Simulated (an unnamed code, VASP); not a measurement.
One calculation of Sc2GaSbAs2, two programs

```
Sc Ga Sb As
1.0
     4.72694    0.00000    0.00000
     0.00000    4.72694    0.00000
     0.00000    0.00000    6.11562
Sc Ga Sb As
2 1 1 2
Direct
  0.50000 0.00000 0.99871
  0.00000 0.50000 0.99871
  0.00000 0.00000 0.68238
  0.50000 0.50000 0.30167
  0.50000 0.50000 0.75353
  0.00000 0.00000 0.26501
```

Change from the starting cell: species swapped into the LaYMn2Si2 type (P4mm, No. 99).

Alike in both runs: functional PBE; k mesh 8 × 8 × 6; occupations gaussian, width 0.1 eV; no spin polarisation.

The unnamed code relaxed the structure, and its values are those at the end. VASP's run is a single point on that final structure, the one shown.

|  | VASP | unnamed code |
| --- | --- | --- |
| version | VASP 6.6.1 | unnamed code |
| potentials or method | VASP PAW PBE potentials, release 64 (Sc_sv, Ga_d, Sb, As) | scalar-relativistic, plane waves, PAW |
| plane-wave cutoff (eV) | 520 | 420 |
| valence electrons in the cell | 50 | 80 |

|  | VASP | unnamed code | unnamed code less VASP |
| --- | --- | --- | --- |
| gap on the k mesh at the Fermi level (eV) | none | none | - |
| pressure (GPa) | 0.1 | 0.0 | -0.13 |
| rms of the force components (eV/Å) | 0.005 | 0.001 | -0.0032 |

A gap of «none» marks a metal or a gap that the smearing closes. VASP's potentials hold 50 valence electrons a cell and the unnamed code's 80, so a difference there can come from the potentials and not from the codes.

Spin-orbit coupling is off throughout.

How long it took:

- unnamed code: 6.9 min of wall time on 1 thread of an Arm Neoverse V2, started by `dft run input.yaml --threads 1 --pin off --max-ram 2560MiB --backend cpu --events-out ev --progress --plain --runs-dir out`.

Each time is that of a single run on a shared host, so it is rough. The unnamed code's time covers its whole relaxation, of 9 steps. The unnamed code was a development build.
